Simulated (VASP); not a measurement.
# MoPt2 (Immm) in VASP: a series of runs, part 2 of 2

VASP 6.6.1. The steps go on from the part before.

### Step 3. Electric field gradients, LDA (shortest bond scaled by 0.82)

INCAR

```
SYSTEM = MoPt2
PREC     = Accurate       ! precision mode
ENCUT    = 430            ! plane-wave cutoff, eV
EDIFF    = 1E-8           ! SCF threshold, eV
ISMEAR   = -1             ! smearing method
SIGMA    = 0.05           ! smearing width, eV
LREAL    = .False.        ! projectors in reciprocal space
LASPH    = .True.         ! aspherical terms in the spheres
NELM     = 120            ! most SCF steps
ALGO     = Normal         ! electronic algorithm
ISIF     = 2              ! what is computed and relaxed
LWAVE    = .False.        ! write WAVECAR
LCHARG   = .False.        ! write CHGCAR
LEFG     = .True.       
NBANDS   = 32             ! bands
GGA_COMPAT= .False.
```

KPOINTS

```
regular mesh
0
Gamma
  13 13 13
  0 0 0
```

POSCAR

```
MoPt2
1.0
   -1.3740000000      1.9575000000      4.1190000000
    1.3740000000     -1.9575000000      4.1190000000
    1.3740000000      1.9575000000     -4.1190000000
Mo Pt
1 2
Direct
    0.0000000000      0.0000000000      0.0000000000
    0.6205400000      0.6205400000      0.0000000000
    0.3794600000      0.3794600000      0.0000000000
```

Potentials or basis: VASP PAW LDA potentials, release 64 (Mo_sv, Pt_sv_GW).

Started as:

```console
> cat potpaw_LDA.64/Mo_sv/POTCAR potpaw_LDA.64/Pt_sv_GW/POTCAR > POTCAR
> mpirun -np 1 vasp_std > vasp.out
```

OUTCAR:

```text
SYSTEM = MoPt2
   PREC = Accurate
   ENCUT = 430
   EDIFF = 1E-8
   ISMEAR = -1
   LREAL = .False.
   LASPH = .True.
   NELM = 120
   ISIF = 2

 ion  position               nearest neighbor table
   1  0.000  0.000  0.000-   2 2.59   2 2.59   2 2.59   3 2.59   2 2.59   3 2.59   3 2.59   3 2.59
                             2 3.13   3 3.13
   2  0.621  0.621  0.000-   3 1.99   1 2.59   1 2.59   1 2.59   1 2.59   1 3.13   3 3.20   3 3.20
                             3 3.20   3 3.20
   3  0.379  0.379  0.000-   2 1.99   1 2.59   1 2.59   1 2.59   1 2.59   1 3.13   2 3.20   2 3.20
                             2 3.20   2 3.20

  LATTYP: Found a body centered orthorhombic cell.
 ALAT       =     2.7480000000
 B/A-ratio  =     1.4246724891
 C/A-ratio  =     2.9978165939

  Lattice vectors:

 A1 = (  -1.3740000000,   1.9575000000,   4.1190000000)
 A2 = (   1.3740000000,  -1.9575000000,   4.1190000000)
 A3 = (   1.3740000000,   1.9575000000,  -4.1190000000)

Analysis of symmetry for initial positions (statically):
=====================================================================
 Subroutine PRICEL returns:
 Original cell was already a primitive cell.

 Routine SETGRP: Setting up the symmetry group for a
 body centered orthorhombic supercell.

 Subroutine GETGRP returns: Found  8 space group operations
 (whereof  8 operations were pure point group operations)
 out of a pool of  8 trial point group operations.

The static configuration has the point symmetry D_2h.

Analysis of symmetry for dynamics (positions and initial velocities):
=====================================================================
 Subroutine PRICEL returns:
 Original cell was already a primitive cell.
[... 1002 lines left out ...]
     32      22.4108      0.00000

 [... further k-points ...]

------------------------ aborting loop because EDIFF is reached ----------------------------------------

  FORCE on cell =-STRESS in cart. coord.  units (eV):
  Direction    XX          YY          ZZ          XY          YZ          ZX
  --------------------------------------------------------------------------------------
  -------------------------------------------------------------------------------------
  Total        3.1145872      6.8721041     48.7056535      0.0000000      0.0000000      0.0000000
  in kB      112.6084014    248.4620265   1760.9607262      0.0000000      0.0000000      0.0000000
  external PRESSURE =     707.3437180 kB  Pullay stress =       0.0000000 kB

 VOLUME and BASIS-vectors are now :
 -----------------------------------------------------------------------------
  energy-cutoff  :      430.00
  volume of cell :       44.31
      direct lattice vectors                 reciprocal lattice vectors
    -1.374000000  1.957500000  4.119000000     0.000000000  0.255427842  0.121388687
     1.374000000 -1.957500000  4.119000000     0.363901019  0.000000000  0.121388687
     1.374000000  1.957500000 -4.119000000     0.363901019  0.255427842  0.000000000

 POSITION                                       TOTAL-FORCE (eV/Angst)
 -----------------------------------------------------------------------------------
      0.00000      0.00000      0.00000         0.000000      0.000000      0.000000
      0.00000      0.00000      5.11201        -0.000000      0.000000     28.472192
      0.00000      0.00000      3.12599         0.000000     -0.000000    -28.472192
 -----------------------------------------------------------------------------------
    total drift:                               -0.000000     -0.000000      0.000000

  FREE ENERGIE OF THE ION-ELECTRON SYSTEM (eV)
  ---------------------------------------------------
  free  energy   TOTEN  =       -21.2633243432 eV

  energy  without entropy=      -21.2442575715  energy(sigma->0) =      -21.25379096

 Electric field gradients (V/A^2)
---------------------------------------------------------------------
 ion       V_xx      V_yy      V_zz      V_xy      V_xz      V_yz
---------------------------------------------------------------------
   1      19.595   -81.661    62.066    -0.001    -0.001    -0.001
   2     -47.172    82.153   -34.981     0.000     0.000     0.000
   3     -47.172    82.153   -34.981     0.000     0.000     0.000
---------------------------------------------------------------------

 Electric field gradients after diagonalization (V/A^2)
 (convention: |V_zz| > |V_xx| > |V_yy|)
----------------------------------------------------------------------
 ion       V_xx      V_yy      V_zz     asymmetry (V_yy - V_xx)/ V_zz
----------------------------------------------------------------------
   1      62.066    19.595   -81.661       0.520
   2     -47.172   -34.981    82.153       0.148
   3     -47.172   -34.981    82.153       0.148
----------------------------------------------------------------------

           NMR quadrupolar parameters

 Cq : quadrupolar parameter    Cq=e*Q*V_zz/h
 eta: asymmetry parameters     (V_yy - V_xx)/ V_zz
 Q  : nuclear electric quadrupole moment in mb (millibarn)
----------------------------------------------------------------------
 ion       Cq(MHz)       eta       Q (mb)
----------------------------------------------------------------------
   1      -0.197       0.520       1.000
   2       0.199       0.148       1.000
   3       0.199       0.148       1.000
----------------------------------------------------------------------
```

OSZICAR:

```text
N       E                     dE             d eps       ncg     rms          rms(c)
DAV:   1     0.564766576662E+03    0.56477E+03   -0.31079E+04 23624   0.149E+03
DAV:   2    -0.561521619787E+01   -0.57038E+03   -0.55037E+03 25568   0.561E+02
[... 20 lines left out ...]
DAV:  23    -0.212633245445E+02    0.73367E-06   -0.23755E-06 28448   0.114E-02    0.274E-02
DAV:  24    -0.212633247903E+02   -0.24577E-06   -0.63657E-07 24376   0.613E-03    0.386E-02
DAV:  25    -0.212633247027E+02    0.87559E-07   -0.34959E-07 23056   0.445E-03    0.310E-02
DAV:  26    -0.212633243570E+02    0.34573E-06   -0.94028E-07 22856   0.725E-03    0.542E-03
DAV:  27    -0.212633243419E+02    0.15116E-07   -0.59175E-08 24960   0.192E-03    0.156E-03
DAV:  28    -0.212633243432E+02   -0.12715E-08   -0.15941E-09 11544   0.335E-04
   1 F= -.21263324E+02 E0= -.21253791E+02  d E =-.190668E-01
```

Wall time 11 min (1 thread of Intel Xeon Platinum 8375C at 2.90GHz (Ice Lake), shared host); peak memory 0.43 GiB.

Results:

```
Free energy                             : -21.2633 eV
Pressure                                : 70.7 GPa
Largest force                           : 28.472 eV/Å
Band gap on the k mesh                  : zero (bands 25 and 26 overlap by 1.47 eV)
Largest electric field gradient by atom : Mo -81.7; Pt +82.2 V/Å²
```

Forces in eV/Å, atoms in the order of the input:
```
Mo    0.000   0.000   0.000
Pt    0.000   0.000  28.472
Pt    0.000   0.000 -28.472
```

Levels at points of the mesh, in eV from the Fermi level:
| k point | band 22 | band 23 | band 24 | band 25 | band 26 | band 27 | band 28 | band 29 |
| --- | --- | --- | --- | --- | --- | --- | --- | --- |
| (0.00, 0.00, 0.00) | -3.14 | -2.08 | -1.53 | -0.84 | -0.72 | 1.19 | 3.10 | 5.78 |

Electric field gradients, principal values (V/Å²):
| atom | least | middle | greatest (by size) |
| --- | --- | --- | --- |
| 1 Mo | 19.595 | 62.066 | -81.661 |
| 2 Pt | -34.981 | -47.172 | 82.153 |
| 3 Pt | -34.981 | -47.172 | 82.153 |

Caveat: the cell differs from its parent crystal (shortest bond scaled by 0.82); the stress differs along the axes, from 11 to 176 GPa; without QUAD_EFG the Cq values of the log hold for a quadrupole moment of 1 mb, not for the nuclei; spin-orbit coupling is left out, which moves the levels of the heavy elements; forces of over 1 eV/Å act on the atoms, so gaps and moduli don't describe the material at rest.
